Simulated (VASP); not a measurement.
# C41O in VASP: notebook

The runs below take C41O through single point, with PBE+D3(BJ).

All numbers are computed with VASP 6.6.1; they aren't measurements. Logs are shortened: lines on timing, memory, paths and dates and some standing lists are left out, and cuts for length are marked.

### Step 1. The cell of the first run

The cell holds a slab with vacuum, 42 atoms: a = 7.295 Å, b = 8.539 Å, c = 23.581 Å, α = 90.00°, β = 90.00°, γ = 112.97°.

### Step 2. Single point, PBE+D3(BJ)

INCAR

```
ALGO = Normal
DIPOL = 0.5 0.5 0.285
EDIFF = 1E-7
ENCUT = 520
GGA = PE
IDIPOL = 3
ISIF = 2
ISMEAR = 0
IVDW = 12
LASPH = T
LCHARG = F
LDIPOL = T
LREAL = Auto
LUSENCCL = F
LWAVE = F
NBANDS = 112
NELM = 100
PREC = Accurate
SIGMA = 0.05
```

KPOINTS

```
k-points
0
Gamma
  4 4 1
```

POSCAR

```
C41O
1.0
    7.2946484380      0.0000000000      0.0000000000
   -3.3317658956      7.8620301879      0.0000000000
    0.0000000000      0.0000000000     23.5809581711
C O
41 1
Direct
    0.2500899670      0.1666966556      0.1696283913
    0.2500899670      0.6666966556      0.1696283913
    0.7500899670      0.1666966556      0.1696283913
    0.7500899670      0.6666966556      0.1696283913
    0.2499100331      0.3333033444      0.1696283913
    0.2499100331      0.8333033444      0.1696283913
    0.7499100330      0.3333033444      0.1696283913
    0.7499100331      0.8333033444      0.1696283913
    0.2500899670      0.4166966557      0.2218942371
    0.2500899670      0.9166966557      0.2218942371
    0.7500899670      0.4166966557      0.2218942371
    0.7500899670      0.9166966557      0.2218942371
    0.2499100331      0.0833033444      0.2218942371
    0.2499100331      0.5833033444      0.2218942371
    0.7499100331      0.0833033444      0.2218942371
    0.7499100331      0.5833033444      0.2218942371
    0.2500106166      0.1676584830      0.2741412246
    0.2500106166      0.6676584830      0.2741412246
    0.7500106166      0.1676584830      0.2741412246
    0.7500106166      0.6676584830      0.2741412246
    0.2499893834      0.3323415170      0.2741412246
    0.2499893834      0.8323415170      0.2741412246
    0.7499893834      0.3323415170      0.2741412246
    0.7499893834      0.8323415170      0.2741412246
    0.2500643137      0.4183240206      0.3266192408
    0.2500643137      0.9183240206      0.3266192408
    0.7500643137      0.4183240206      0.3266192408
    0.7500643137      0.9183240206      0.3266192408
    0.2499356863      0.0816759794      0.3266192408
    0.2499356863      0.5816759794      0.3266192408
    0.7499356863      0.0816759794      0.3266192408
    0.7499356863      0.5816759794      0.3266192408
    0.2498811848      0.1772167637      0.3744953071
    0.2498811848      0.6772167637      0.3744953071
    0.7498811848      0.1772167637      0.3744953071
    0.7498811848      0.6772167637      0.3744953071
    0.2501188152      0.3227832363      0.3744953071
    0.2501188152      0.8227832363      0.3744953071
    0.7501188152      0.3227832363      0.3744953071
    0.7501188152      0.8227832363      0.3744953071
    0.4998811848      0.1772167637      0.5377626337
    0.4998811848      0.1772167637      0.4889944712
```

Potentials or basis: VASP PAW PBE potentials, release 64 (C, O).

On the command line:

```bash
$ cat potpaw_PBE.64/C/POTCAR potpaw_PBE.64/O/POTCAR > POTCAR
$ mpirun -np 1 vasp_std > vasp.out
```

OUTCAR:

```text
EDIFF = 1E-7
   ENCUT = 520
   GGA = PE
   ISIF = 2
   ISMEAR = 0
   IVDW = 12
   LASPH = T
   LREAL = Auto
   NELM = 100
   PREC = Accurate
 IVDW          = 12

 ion  position               nearest neighbor table
   1  0.250  0.167  0.170-  13 1.42   5 1.42
   2  0.250  0.667  0.170-  14 1.42   6 1.42
   3  0.750  0.167  0.170-  15 1.42   7 1.42
   4  0.750  0.667  0.170-  16 1.42   8 1.42
   5  0.250  0.333  0.170-   9 1.42   1 1.42
   6  0.250  0.833  0.170-  10 1.42   2 1.42
   7  0.750  0.333  0.170-  11 1.42   3 1.42
   8  0.750  0.833  0.170-  12 1.42   4 1.42
   9  0.250  0.417  0.222-   5 1.42  14 1.42  21 1.43
  10  0.250  0.917  0.222-   6 1.42  13 1.42  22 1.43
  11  0.750  0.417  0.222-   7 1.42  16 1.42  23 1.43
  12  0.750  0.917  0.222-   8 1.42  15 1.42  24 1.43
  13  0.250  0.083  0.222-   1 1.42  10 1.42  17 1.43
  14  0.250  0.583  0.222-   2 1.42   9 1.42  18 1.43
[... 16 lines left out ...]
  31  0.750  0.082  0.327-  35 1.39  28 1.40  19 1.44
  32  0.750  0.582  0.327-  36 1.39  27 1.40  20 1.44
  33  0.250  0.177  0.374-  37 1.24  29 1.39
  34  0.250  0.677  0.374-  38 1.24  30 1.39
  35  0.750  0.177  0.374-  39 1.24  31 1.39
  36  0.750  0.677  0.374-  40 1.24  32 1.39
  37  0.250  0.323  0.374-  33 1.24  25 1.39
  38  0.250  0.823  0.374-  34 1.24  26 1.39
  39  0.750  0.323  0.374-  35 1.24  27 1.39
  40  0.750  0.823  0.374-  36 1.24  28 1.39
  41  0.500  0.177  0.538-  42 1.15
  42  0.500  0.177  0.489-  41 1.15

  LATTYP: Found a simple monoclinic cell.
 ALAT       =     7.2946484380
 B/A-ratio  =     3.2326380595
 C/A-ratio  =     1.1705654015
 COS(beta)  =    -0.3901884672

  Lattice vectors:

 A1 = (   7.2946484380,   0.0000000000,   0.0000000000)
 A2 = (   0.0000000000,   0.0000000000, -23.5809581711)
 A3 = (  -3.3317658956,   7.8620301879,   0.0000000000)

Analysis of symmetry for initial positions (statically):
=====================================================================
 Subroutine PRICEL returns:
 Original cell was already a primitive cell.

 Routine SETGRP: Setting up the symmetry group for a
 simple monoclinic supercell.

 Subroutine GETGRP returns: Found  1 space group operations
 (whereof  1 operations were pure point group operations)
 out of a pool of  4 trial point group operations.

The static configuration has the point symmetry C_1 .

Analysis of symmetry for dynamics (positions and initial velocities):
=====================================================================
 Subroutine PRICEL returns:
 Original cell was already a primitive cell.

 Routine SETGRP: Setting up the symmetry group for a
 simple monoclinic supercell.

 Subroutine GETGRP returns: Found  1 space group operations
 (whereof  1 operations were pure point group operations)
 out of a pool of  4 trial point group operations.

The dynamic configuration has the point symmetry C_1 .

 Subroutine INISYM returns: Found  1 space group operations
 (whereof  1 operations are pure point group operations),
 and found     1 'primitive' translations

----------------------------------------------------------------------------------------

                                     Primitive cell

  volume of cell :    1352.3855

  direct lattice vectors                    reciprocal lattice vectors
     7.294648438  0.000000000  0.000000000     0.137086798  0.058094552 -0.000000000
    -3.331765896  7.862030188  0.000000000     0.000000000  0.127193610  0.000000000
     0.000000000  0.000000000 23.580958171     0.000000000 -0.000000000  0.042407098

  length of vectors
     7.294648438  8.538863078 23.580958171     0.148888439  0.127193610  0.042407098

  position of ions in fractional coordinates (direct lattice)
     0.250089967  0.166696656  0.169628391
     0.250089967  0.666696656  0.169628391
     0.750089967  0.166696656  0.169628391
     0.750089967  0.666696656  0.169628391
     0.249910033  0.333303344  0.169628391
     0.249910033  0.833303344  0.169628391
[... 34 lines left out ...]
     0.499881185  0.177216764  0.537762634
     0.499881185  0.177216764  0.488994471

  ion indices of the primitive-cell ions
   primitive index   ion index
                 1           1
                 2           2
                 3           3
                 4           4
                 5           5
                 6           6
[... 34 lines left out ...]
                41          41
                42          42

----------------------------------------------------------------------------------------

 KPOINTS: k-points

Automatic generation of k-mesh.
 Grid dimensions read from file:
 generate k-points for:    4    4    1

 Generating k-lattice:

  Cartesian coordinates                     Fractional coordinates (reciprocal lattice)
     0.034271700  0.014523638 -0.000000000     0.250000000  0.000000000  0.000000000
     0.000000000  0.031798402  0.000000000     0.000000000  0.250000000  0.000000000
     0.000000000 -0.000000000  0.042407098     0.000000000  0.000000000  1.000000000

  Length of vectors
     0.037222110  0.031798402  0.042407098

  Shift w.r.t. Gamma in fractional coordinates (k-lattice)
     0.000000000  0.000000000  0.000000000

 Subroutine IBZKPT returns following result:
 ===========================================

 Found     10 irreducible k-points:

 Following reciprocal coordinates:
            Coordinates               Weight
  0.000000  0.000000  0.000000      1.000000
  0.250000  0.000000  0.000000      2.000000
  0.500000  0.000000  0.000000      1.000000
  0.000000  0.250000  0.000000      2.000000
  0.250000  0.250000  0.000000      2.000000
  0.500000  0.250000  0.000000      2.000000
 -0.250000  0.250000  0.000000      2.000000
  0.000000  0.500000  0.000000      1.000000
  0.250000  0.500000  0.000000      2.000000
  0.500000  0.500000  0.000000      1.000000
   k-points           NKPTS =     10   k-points in BZ     NKDIM =     10   number of bands    NBANDS=    112
   number of dos      NEDOS =    301   number of ions     NIONS =     42
   total plane-waves  NPLWV = 622080
   dimension x,y,z NGX =    54 NGY =   64 NGZ =  180
   dimension x,y,z NGXF=   108 NGYF=  128 NGZF=  360
   ions per type =              41   1
   NGX,Y,Z   is equivalent  to a cutoff of  12.31, 12.46, 12.69 a.u.
   NGXF,Y,Z  is equivalent  to a cutoff of  24.61, 24.92, 25.38 a.u.
 SYSTEM =  unknown system
   PREC   = accura    normal or accurate (medium, high low for compatibility)
   ISTART =      0    job   : 0-new  1-cont  2-samecut
   ICHARG =      2    charge: 1-file 2-atom 10-const
   ISPIN  =      1    spin polarized calculation?
   LNONCOLLINEAR =      F non collinear calculations
   LSORBIT =      F    spin-orbit coupling
   LASPH  =      T    aspherical Exc in radial PAW
   ENCUT  =  520.0 eV  38.22 Ry    6.18 a.u.  13.56 15.88 43.84*2*pi/ulx,y,z
   NELM   =    100;   NELMIN=  2; NELMDL= -5     # of ELM steps
   EDIFF  = 0.1E-06   stopping-criterion for ELM
   LREAL  =      T    real-space projection
   EDIFFG = 0.1E-05   stopping-criterion for IOM
   NSW    =      0    number of steps for IOM
   IBRION =     -1    ionic relax: 0-MD 1-quasi-New 2-CG
   NFREE  =      0    steps in history (QN), initial steepest desc. (CG)
   ISIF   =      2    stress and relaxation
   ISYM   =      2    0-nonsym 1-usesym 2-fastsym
   POTIM  = 0.5000    time-step for ionic-motion
   TEBEG  =    0.0;   TEEND  =   0.0 temperature during run
   PSTRESS=    0.0 pullay stress
   NELECT =     170.0000    total number of electrons
   NUPDOWN=      -1.0000    fix difference up-down
   EMIN   =  10.00;   EMAX   =-10.00  energy-range for DOS
   EFERMI =   0.00;   METHOD = LEGACY
   ISMEAR =     0;   SIGMA  =   0.05  broadening in eV -4-tet -1-fermi 0-gaus
   EFERMI_NEDOS =   21; number of points for ismear=-14 and -15
   IALGO  =     38    algorithm
   IMIX   =      4    mixing-type and parameters
     AMIX     =   0.40;   BMIX     =  1.00
     AMIX_MAG =   1.60;   BMIX_MAG =  1.00
  volume/ion in A,a.u.               =      32.20       217.29
  Fermi-wavevector in a.u.,A,eV,Ry     =   0.820083  1.549732  9.150402  0.672536
  Thomas-Fermi vector in A             =   1.931002
   LORBIT       =      0    0 simple, 1 ext, 2 COOP (PROOUT), +10 PAW based schemes
   GGA     = PE    functional components
   LHFCALC =     F    Hartree Fock is set to
   AEXX    =    0.0000 exact exchange contribution
   IVDW    =    12    specifies the selected vdW correction
   LEPSILON=     F    determine dielectric tensor
   LRPA    =     F    only Hartree local field effects (RPA)
 non-spin polarized calculation
 Gauss-broadening in eV      SIGMA  =   0.05
  energy-cutoff  :      520.00
  volume of cell :     1352.39
 maximum number of plane-waves:     36453
   NGX = 27   NGY = 31   NGZ = 87

 dipolmoment           0.000000      0.000000      0.121800 electrons x Angstroem

 number of electron     169.9999998 magnetization

 dipolmoment           0.000000      0.000000     -0.283248 electrons x Angstroem

 Free energy of the ion-electron system (eV)
  ---------------------------------------------------
  ext. energy  EPLUGINS =         0.00000000
  ---------------------------------------------------
  free energy    TOTEN  =      -344.82431081 eV

  energy without entropy =     -344.80838241  energy(sigma->0) =     -344.81634661

 E-fermi :  -3.2555     XC(G=0):  -3.7058

 val. band max:       -3.2596445167   @ k =   0.5000   0.2500   0.0000
 cond. band min:      -3.2502390906   @ k =  -0.2500   0.2500   0.0000
 fundamental gap:      0.0094054261
 Fermi energy:        -3.2554668794

 k-point     1 :       0.0000    0.0000    0.0000
  band No.  band energies     occupation
      1     -26.9330      2.00000
      2     -22.0209      2.00000
      3     -21.7413      2.00000
      4     -20.6476      2.00000
      5     -20.5229      2.00000
      6     -20.3870      2.00000
[... 89 lines left out ...]
     96      -1.2004      0.00000
     97      -1.0490      0.00000

 k-point     2 :       0.2500    0.0000    0.0000
  band No.  band energies     occupation
      1     -26.9329      2.00000
      2     -21.9820      2.00000
      3     -21.7844      2.00000
      4     -20.6486      2.00000
      5     -20.5616      2.00000
      6     -20.3474      2.00000
[... 789 lines left out ...]
     96      -0.5431      0.00000
     97      -0.2786      0.00000

 k-point    10 :       0.5000    0.5000    0.0000
  band No.  band energies     occupation
      1     -26.9329      2.00000
      2     -21.5942      2.00000
      3     -21.5929      2.00000
      4     -21.4587      2.00000
      5     -21.4574      2.00000
      6     -19.7790      2.00000
[... 89 lines left out ...]
     96      -0.3342      0.00000
     97      -0.3311      0.00000
 [bands above 97 left out]

------------------------ aborting loop because EDIFF is reached ----------------------------------------

 vacuum level on the upper side and lower side of the slab       (xc-potential included)        -0.442         0.432

 Edisp (eV)   -4.76537

 E8    (eV) :    -1.4169

  FORCE on cell =-STRESS in cart. coord.  units (eV):
  Direction    XX          YY          ZZ          XY          YZ          ZX
  --------------------------------------------------------------------------------------
  -------------------------------------------------------------------------------------
  Total       0.13511    -5.62890   -10.56716     2.39221    -0.07246    -0.08579
  in kB       0.16006    -6.66858   -12.51897     2.83406    -0.08585    -0.10164
  external pressure =       -6.34 kB  Pullay stress =        0.00 kB

 VOLUME and BASIS-vectors are now :
 -----------------------------------------------------------------------------
  energy-cutoff  :      520.00
  volume of cell :     1352.39
      direct lattice vectors                 reciprocal lattice vectors
     7.294648438  0.000000000  0.000000000     0.137086798  0.058094552 -0.000000000
    -3.331765896  7.862030188  0.000000000     0.000000000  0.127193610  0.000000000
     0.000000000  0.000000000 23.580958171     0.000000000 -0.000000000  0.042407098

 POSITION                                       TOTAL-FORCE (eV/Angst)
 -----------------------------------------------------------------------------------
      1.26892      1.31057      4.00000        -2.572540      6.077746      1.103666
     -0.39696      5.24159      4.00000        -2.577739      6.072808      1.103164
      4.91625      1.31057      4.00000        -2.575648      6.078295      1.102560
      3.25037      5.24159      4.00000        -2.575571      6.075367      1.104420
      0.71252      2.62044      4.00000         2.572372     -6.076805      1.102839
     -0.95337      6.55146      4.00000         2.577184     -6.073308      1.104020
[... 34 lines left out ...]
      3.05601      1.39328     12.68096         0.005450     -0.003528     -0.730017
      3.05601      1.39328     11.53096        -0.034960     -0.033192      0.814561
 -----------------------------------------------------------------------------------
    total drift:                                0.003369     -0.007084     -0.084168

  FREE ENERGIE OF THE ION-ELECTRON SYSTEM (eV)
  ---------------------------------------------------
  free  energy   TOTEN  =      -349.5896843796 eV

  energy  without entropy=     -349.5737559745  energy(sigma->0) =     -349.58172018

 vacuum level on the upper side and lower side of the slab         2.356         3.251
```

It took 3.9 min on 1 × NVIDIA H100 80GB with 1 thread of AMD EPYC 7R13 (Zen 3), shared host; peak memory 2.4 GiB.

Results:

```yaml
Free_energy: -349.5897 eV
Largest_force: 6.693 eV/Å
Band_gap_on_the_k_mesh: 0.01 eV (least direct gap 0.03 eV)
Dispersion_energy_per_atom: -0.113 eV
```

Forces on the atoms (eV/Å):
```
C   -2.573  6.078  1.104
C   -2.578  6.073  1.103
C   -2.576  6.078  1.103
C   -2.576  6.075  1.104
C    2.572 -6.077  1.103
C    2.577 -6.073  1.104
C    2.576 -6.078  1.103
C    2.576 -6.075  1.104
C   -0.158  0.379 -1.156
C   -0.162  0.380 -1.157
C   -0.162  0.378 -1.156
C   -0.161  0.380 -1.158
C    0.160 -0.380 -1.156
C    0.162 -0.379 -1.158
C    0.159 -0.379 -1.155
C    0.161 -0.380 -1.159
C    0.003 -0.002  0.015
C    0.002 -0.004  0.018
C   -0.001 -0.006  0.010
C    0.002 -0.003  0.018
C   -0.003  0.009  0.014
C   -0.002  0.004  0.017
C   -0.005  0.003  0.010
C   -0.002  0.004  0.017
C    0.003  0.004 -0.010
C    0.001  0.022 -0.007
C    0.008  0.007  0.004
C    0.004  0.021 -0.012
C    0.004 -0.020  0.011
C   -0.003 -0.021 -0.010
C   -0.007 -0.004  0.003
C    0.000 -0.018 -0.012
C   -0.003 -0.058  0.000
C    0.036 -0.074  0.050
C    0.058 -0.058  0.005
C    0.035 -0.083  0.048
C   -0.029  0.075  0.060
C   -0.035  0.074  0.045
C    0.000  0.080 -0.002
C   -0.037  0.083  0.049
C    0.005 -0.004 -0.730
O   -0.035 -0.033  0.815
```

Levels at points of the mesh, in eV from the valence-band top:
| k point | band 81 | band 82 | band 83 | band 84 | band 85 | band 86 | band 87 | band 88 | band 89 | band 90 |
| --- | --- | --- | --- | --- | --- | --- | --- | --- | --- | --- |
| (0.00, 0.00, 0.00) | -0.93 | -0.87 | -0.80 | -0.20 | -0.02 | 0.04 | 0.58 | 0.64 | 0.74 | 0.95 |
| (0.50, 0.00, 0.00) | -1.25 | -0.91 | -0.91 | -0.14 | -0.14 | 0.24 | 0.25 | 0.83 | 0.84 | 1.07 |
| (0.00, 0.50, 0.00) | -1.32 | -1.03 | -1.03 | -1.02 | -1.02 | 0.58 | 0.58 | 0.60 | 0.61 | 1.46 |
| (0.50, 0.50, 0.00) | -1.21 | -1.11 | -1.11 | -0.76 | -0.76 | 0.48 | 0.48 | 0.70 | 0.70 | 1.36 |

### Step 3. Single point, PBE+D3(BJ)

INCAR

```
SYSTEM = C41O
PREC = Accurate
ENCUT = 520
EDIFF = 1E-6
ISMEAR = 0
SIGMA = 0.05
LREAL = Auto
LASPH = .True.
NELM = 80
ALGO = Normal
ISIF = 2
LWAVE = .False.
LCHARG = .True.
LDIPOL = .True.
IDIPOL = 3
DIPOL = 0.5 0.5 0.285
GGA = PE
IVDW = 12
LELF = .True.
LVHAR = .True.
LVACPOTAV = .True.
NBANDS = 112
LUSENCCL = .False.
```

KPOINTS

```
Automatic mesh
0
Gamma
  4 4 1
  0 0 0
```

Changes to POSCAR since step 2:

```diff
@@ -48,3 +48,3 @@
     0.7501188152      0.8227832363      0.3744953071
-    0.4998811848      0.1772167637      0.5377626337
-    0.4998811848      0.1772167637      0.4889944712
+    0.2498811848      0.3022167637      0.5377626337
+    0.2498811848      0.3022167637      0.4889944712
```

Potentials or basis: VASP PAW PBE potentials, release 64 (C, O).

On the command line:

```bash
$ cat potpaw_PBE.64/C/POTCAR potpaw_PBE.64/O/POTCAR > POTCAR
$ mpirun -np 1 vasp_std > vasp.out
```

Wall time 4.4 min (1 × NVIDIA H100 80GB with 1 thread of AMD EPYC 7R13 (Zen 3), shared host); peak memory 2.4 GiB.

Results (log left out):

```yaml
Free_energy: -349.4503 eV
Largest_force: 6.700 eV/Å
Band_gap_on_the_k_mesh: 0.01 eV (least direct gap 0.03 eV)
Dispersion_energy_per_atom: -0.113 eV
```

Forces on the atoms (eV/Å):
```
C   -2.579  6.085  1.100
C   -2.575  6.075  1.104
C   -2.575  6.075  1.103
C   -2.574  6.075  1.103
C    2.579 -6.084  1.100
C    2.575 -6.075  1.103
C    2.575 -6.075  1.103
C    2.574 -6.075  1.103
C   -0.160  0.379 -1.155
C   -0.162  0.382 -1.158
C   -0.161  0.381 -1.156
C   -0.161  0.381 -1.156
C    0.158 -0.372 -1.156
C    0.161 -0.381 -1.158
C    0.161 -0.381 -1.156
C    0.161 -0.381 -1.156
C    0.012 -0.027 -0.007
C    0.000  0.000  0.016
C    0.002 -0.005  0.019
C    0.003 -0.005  0.018
C   -0.001  0.002  0.001
C    0.001 -0.001  0.018
C   -0.003  0.005  0.019
C   -0.002  0.005  0.018
C    0.007  0.008  0.030
C   -0.002  0.031 -0.015
C    0.001  0.023 -0.015
C    0.001  0.024 -0.014
C   -0.035  0.057 -0.023
C   -0.001 -0.023 -0.023
C   -0.001 -0.023 -0.014
C   -0.001 -0.023 -0.014
C    0.053 -0.122 -0.108
C    0.034 -0.077  0.056
C    0.040 -0.087  0.054
C    0.037 -0.089  0.054
C    0.005 -0.013 -0.338
C   -0.033  0.075  0.047
C   -0.040  0.088  0.056
C   -0.037  0.088  0.051
C   -0.001 -0.010 -0.653
O   -0.038  0.088  1.204
```

Levels at points of the mesh, in eV from the valence-band top:
```csv
k point,band 82,band 83,band 84,band 85,band 86,band 87,band 88,band 89
"(0.00, 0.00, 0.00)",-0.86,-0.80,-0.20,-0.02,0.04,0.58,0.64,0.73
"(0.50, 0.00, 0.00)",-0.91,-0.91,-0.14,-0.13,0.24,0.25,0.82,0.85
"(0.00, 0.50, 0.00)",-1.03,-1.02,-1.02,-1.02,0.58,0.58,0.60,0.61
"(0.50, 0.50, 0.00)",-1.11,-1.11,-0.76,-0.76,0.48,0.48,0.70,0.70
```

(Continued in part 2 of 2.)
